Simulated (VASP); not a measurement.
## B: single point with PBE

System: B, a slab with vacuum.

```
B
1.0
     2.83065    0.00000    0.00000
    -1.41533    2.45141    0.00000
     0.00000    0.00000   16.00000
B
2
Cartesian
  0.0000 1.6343 8.0000
  1.4153 0.8171 8.0000
```

This cell differs from its parent crystal: plane stretched by 0.97.

```json
{
 "Program": "VASP 6.6.1",
 "Task": "single point",
 "Functional": "PBE",
 "Potentials or basis": "VASP PAW PBE potentials, release 64 (B)",
 "Cutoff": "420 eV",
 "k mesh": "15 × 15 × 1",
 "Occupations": "fermi-dirac, width 0.05 eV",
 "Spin": "no spin polarisation"
}
```

```
Band gap on the k mesh : zero (bands 3 and 4 overlap by 2.73 eV)
```

Levels at points of the mesh, in eV from the Fermi level:
| k point | band 1 | band 2 | band 3 | band 4 | band 5 | band 6 |
| --- | --- | --- | --- | --- | --- | --- |
| (0.00, 0.00, 0.00) | -10.49 | -2.62 | 2.26 | 2.26 | 4.76 | 5.53 |

Run time: 24 s on 1 thread of Intel Xeon 8481C, with other jobs on the host, peak memory 0.18 GiB.

Caveat: the cell differs from its parent crystal (plane stretched by 0.97).
